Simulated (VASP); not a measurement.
Runs of VASP 6.6.1 on La. The structure is that of space group P6/mmm (No. 191), or close to it. The cells are those of the table. This isn't the form of La at room conditions, which is double hcp.

```tsv
cell	k mesh	gap on the mesh (eV)	pressure (GPa)
a = 5.877, b = 5.877, c = 3.521 Å, angles 90.0, 90.0, 120.0°, 3 atoms	7 × 7 × 10	none	-2.2
a = 5.489, b = 5.489, c = 3.289 Å, angles 90.0, 90.0, 120.0°, 3 atoms	7 × 7 × 10	none	4.5
a = 5.728, b = 5.728, c = 3.432 Å, angles 90.0, 90.0, 120.0°, 3 atoms	6 × 6 × 9	none	-0.1
a = 5.804, b = 5.804, c = 3.477 Å, angles 90.0, 90.0, 120.0°, 3 atoms	7 × 7 × 10	none	(a)
a = 5.651, b = 5.651, c = 3.385 Å, angles 90.0, 90.0, 120.0°, 3 atoms	7 × 7 × 10	none	1.2
a = 5.728, b = 5.728, c = 3.432 Å, angles 90.0, 90.0, 120.0°, 3 atoms	9 × 9 × 12	none	-0.1
a = 5.571, b = 5.571, c = 3.338 Å, angles 90.0, 90.0, 120.0°, 3 atoms	7 × 7 × 10	none	(b)
a = 5.728, b = 5.728, c = 3.432 Å, angles 90.0, 90.0, 120.0°, 3 atoms	7 × 7 × 10	none	-0.1
```

Alike in all rows: task single point; level LDA; potentials or basis VASP PAW LDA potentials, release 64 (La); no spin polarisation; cutoff (eV) 520; smearing fermi-dirac 0.1 eV.

Q: Estimate the missing entries.

A: (a) -1.2; (b) 2.7.

Caveats: spin-orbit coupling is left out, which moves the levels of the heavy elements; the cell stands under pressure (at least some runs).

A k mesh can miss the band edges, and the runs leave out spin-orbit coupling on La.

A gap of «none» marks levels without a gap at the run's occupations.

Run times: 8 timed runs behind this (LDA single point; inputs of 3 atoms) needed 2.9 to 6.7 min of wall time each (median 4.4 min), on one MPI rank of Intel Xeon 8259CL. Launch command: `mpirun -np 1 vasp_std > vasp.out`. The hosts were shared, so the times are rough.
